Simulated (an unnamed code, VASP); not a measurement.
## Two plane-wave programs on MgO

```
Mg O
1.0
     3.30347    0.00000    0.00000
    -1.65173    2.86089    0.00000
     0.00000    0.00000    5.01939
Mg O
2 2
Direct
  0.33502 0.69183 0.00366
  0.66498 0.30817 0.50366
  0.33177 0.64332 0.40094
  0.66823 0.35668 0.90094
```

Alike in both runs: task single point; functional PBEsol; k mesh 9 × 9 × 6; occupations gaussian, width 0.05 eV; no spin polarisation.

|  | VASP | unnamed code |
| --- | --- | --- |
| version | VASP 6.6.1 | unnamed code |
| potentials or method | VASP PAW PBE potentials, release 64 (Mg, O) | scalar-relativistic, plane waves, PAW |
| plane-wave cutoff (eV) | 600 | 420 |
| valence electrons in the cell | 16 | 32 |

The unnamed code gave:

* gap on the k mesh at the Fermi level (eV): 3.31
* pressure (GPa): -0.1
* traceless stress, the component that is largest in VASP (GPa): 0.18
* rms of the force components (eV/Å): 0.128

**Question.** What did VASP give for the same quantities?

**Answer.** gap on the k mesh at the Fermi level (eV): 3.31; pressure (GPa): -0.6; traceless stress, the component that is largest in VASP (GPa): 0.21; rms of the force components (eV/Å): 0.130.

VASP's potentials were made for PBE, not for PBEsol, and the unnamed code warns of the same on its side. Atom by atom the forces differ by 0.002 eV/Å (rms over components). The functional is the same, so the differences come from potentials, cutoffs and numerics. VASP's potentials hold 16 valence electrons a cell and the unnamed code's 32, so a difference there can come from the potentials and not from the codes.

How long it took:

- unnamed code: 41 s of wall time on 1 thread of an Intel Xeon Platinum 8259CL (Skylake/Cascade Lake), started by `dft run input.yaml --threads 1 --pin off --max-ram 2048MiB --backend cpu --events-out ev --progress --plain --runs-dir out`.

Each time is that of a single run on a shared host, so it is rough. A time includes anything else that the run computed. The unnamed code was a development build.
